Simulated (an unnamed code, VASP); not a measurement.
# Sr3HfW: VASP beside the unnamed code

```
Sr Hf W
1.0
     5.09487    0.00000    0.00000
     0.00000    5.09487    0.00000
     0.00000    0.00000    5.09487
Sr Hf W
3 1 1
Direct
  0.50000 0.00000 0.00000
  0.00000 0.50000 0.00000
  0.00000 0.00000 0.50000
  0.50000 0.50000 0.50000
  0.00000 0.00000 0.00000
```

Alike in both runs: task relaxation of cell and atoms; functional PBE; k mesh 4 × 4 × 4; occupations gaussian, width 0.1 eV; no spin polarisation.

```csv
,VASP,unnamed code
version,VASP 6.6.1,unnamed code
potentials or method,"VASP PAW PBE potentials, release 64 (Sr_sv, Hf_pv, W_sv), cutoff 600 eV","scalar-relativistic, plane waves, PAW"
valence electrons in the cell,54,70
```

```tsv
	VASP	unnamed code	unnamed code less VASP
gap on the k mesh at the Fermi level, each at its own relaxed structure (eV)	none	none	-
relaxed volume (Å³/atom)	38.77	38.29	-0.481
relaxed length of the cell vector where the two differ most in proportion (Å)	5.788	5.763	-0.0240
```

A gap of «none» marks a metal or a gap that the smearing closes. VASP's potentials hold 54 valence electrons a cell and the unnamed code's 70, so a difference there can come from the potentials and not from the codes.

Neither program's run includes spin-orbit coupling. Noted on VASP's run: the volume moved by over 15 %.

Cost of the runs:

- unnamed code: 23 s of wall time on 1 thread of an Arm Neoverse V2, started by `dft run input.yaml --threads 1 --pin off --max-ram 2048MiB --backend cpu --events-out ev --progress --plain --runs-dir out`.

Each run was timed once on a host shared with other jobs, which can slow it. The unnamed code's time covers its whole relaxation, of 6 steps. The unnamed code was a development build. These times show the scale of the cost.
